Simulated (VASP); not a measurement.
A run of VASP 6.6.1 is set up as follows.

The input INCAR:

```
SYSTEM = HoGeF4
  ALGO = All
  EDIFF = 1E-6
  ENCUT = 800
  GGA = PE
  GGA_COMPAT = .FALSE.
  ISEARCH = 1
  ISIF = 2
  ISMEAR = 0
  KPAR = 4
  LASPH = .TRUE.
  LCHARG = .TRUE.
  LMAXMIX = 6
  LREAL = .FALSE.
  LVHAR = .TRUE.
  LWAVE = .FALSE.
  NBANDS = 40
  NELM = 300
  PREC = Accurate
  SIGMA = 0.1
```

KPOINTS

```
k-points
0
G
  4 4 4
  0 0 0
```

Contents of POSCAR:

```
HoGeF4
1.0
    0.0000000000      3.3705809046      3.3705809046
    3.3705809046      0.0000000000      3.3705809046
    3.3705809046      3.3705809046      0.0000000000
Ho Ge F
1 1 4
Direct
    0.0000000000      0.0000000000      0.0000000000
    0.2500000000      0.2500000000      0.2500000000
    0.1236307406      0.6254564198      0.6254564198
    0.6254564198      0.6254564198      0.6254564198
    0.6254564198      0.1236307406      0.6254564198
    0.6254564198      0.6254564198      0.1236307406
```

Potentials or basis: VASP PAW PBE potentials, release 64 (Ho, Ge_d, F).

The run is started by

```sh
$ cat potpaw_PBE.64/Ho/POTCAR potpaw_PBE.64/Ge_d/POTCAR potpaw_PBE.64/F/POTCAR > POTCAR
$ mpirun -np 4 vasp_std > vasp.out
```

(1) Estimate the pressure.

(2) Estimate the band gap on the k mesh.

(3) What does it give for the largest force?

## Answers

(1) -0.1 GPa.

(2) zero (an odd number of electrons rules out a gap without spin polarisation).

(3) 0.044 eV/Å.

Caveat: the k points lie up to 0.40 Å⁻¹ apart, too coarse for converged energies and pressures of a metal; spin-orbit coupling is left out, which moves the levels of the heavy elements; an odd number of electrons without spin polarisation forces a metal; a magnetic or distorted state may lie lower; the run has no spin polarisation; semilocal functionals describe open f shells poorly, which spoils levels, moments and volumes.

Timing: the PBE single point behind this (6 atoms in its input) took 86 s (wall time) on 4 MPI ranks of Intel Xeon 6975P-C (Granite Rapids). The host was shared, so the time is rough.
